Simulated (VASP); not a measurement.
Input of a VASP 6.6.1 run:

The input INCAR:

```
PREC = Accurate
ENCUT = 520
EDIFF = 1E-8
ISMEAR = 0
SIGMA = 0.01
LREAL = False
LASPH = True
NELM = 60
ALGO = Normal
ISIF = 2
LWAVE = False
LCHARG = False
GGA = PE
LEPSILON = True
```

File KPOINTS:

```
regular mesh
0
Gamma
  6 6 4
```

The input POSCAR:

```
KCl
1.0
    4.3400777506      0.0000000000      0.0000000000
   -2.1700388753      3.7586175864      0.0000000000
    0.0000000000      0.0000000000      7.6359720758
K Cl
2 2
Direct
    0.0000000000      0.0000000000      0.0000000000
    0.0000000000      0.0000000000      0.5000000000
    0.3333333333      0.6666666667      0.2500000000
    0.6666666667      0.3333333333      0.7500000000
```

Potentials or basis: VASP PAW PBE potentials, release 64 (K_sv, Cl).

Launch:

```bash
$ cat potpaw_PBE.64/K_sv/POTCAR potpaw_PBE.64/Cl/POTCAR > POTCAR
$ mpirun -np 1 vasp_std > vasp.out
```

**Question.** Estimate the electronic dielectric tensor (diagonal).

**Answer.** 2.32, 2.32, 2.35.

**Question.** Estimate the Born charges (mean of the diagonal).

**Answer.** K +1.13; Cl -1.13 e.

**Question.** Predict the band gap on the k mesh.

**Answer.** 5.12 eV.

Electronic dielectric tensor:
```
2.32 0.00 0.00
0.00 2.32 0.00
0.00 0.00 2.35
```

A k mesh can miss the band edges.

Run time: the VASP run behind this (4 atoms in its input) took 27 min of wall time on one MPI rank of Intel Xeon 8259CL. The host was shared with other jobs, which can slow a run.
